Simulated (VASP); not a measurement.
Write the native input for VASP 6.6.1 that does the following.

```yaml
Task: single point
Functional: PBE
Potentials_or_basis: VASP PAW PBE potentials, release 64 (V_sv, O, Sr_sv)
Cutoff: 520 eV
k_mesh: 6 × 6 × 6
Occupations: gaussian, width 0.047 eV
Spin: no spin polarisation
Dipole_correction: no
Further_INCAR_settings: ALGO = Normal; EDIFF = 1e-06; NBANDS = 28
```

The structure of SrVO3 lies in POSCAR:

```
SrVO3
1.0
    3.8517973600      0.0000000000      0.0000000000
    0.0000000000      3.8517973600      0.0000000000
    0.0000000000      0.0000000000      3.8517973600
V O Sr
1 3 1
Direct
    0.0000000000      0.0000000000      0.0000000000
    0.5000000000      0.0000000000      0.0000000000
    0.0000000000      0.5000000000      0.0000000000
    0.0000000000      0.0000000000      0.5000000000
    0.5000000000      0.5000000000      0.5000000000
```

One way to write it, as run:

INCAR

```
PREC = Accurate ; ENCUT = 520
EDIFF = 1E-6 ; ISMEAR = 0
SIGMA = 0.047 ; LREAL = F
LASPH = T ; NELM = 60
ALGO = Normal ; ISIF = 2
LWAVE = F ; LCHARG = T
GGA = PE ; LELF = T
LVHAR = T ; NBANDS = 28
```

KPOINTS

```
regular mesh
0
Gamma
  6 6 6
```

Potentials or basis: VASP PAW PBE potentials, release 64 (V_sv, O, Sr_sv).

Run with:

```sh
$ cat potpaw_PBE.64/V_sv/POTCAR potpaw_PBE.64/O/POTCAR potpaw_PBE.64/Sr_sv/POTCAR > POTCAR
$ mpirun -np 1 vasp_std > vasp.out
```

It gave:

```
Pressure : 1.8 GPa
```

Caveat: an odd number of electrons without spin polarisation forces a metal; a magnetic or distorted state may lie lower; the run has no spin polarisation.

Run time: 34 s on 1 thread of AMD EPYC 7R13 Processor (Zen 3), on a shared host, peak memory 0.16 GiB.
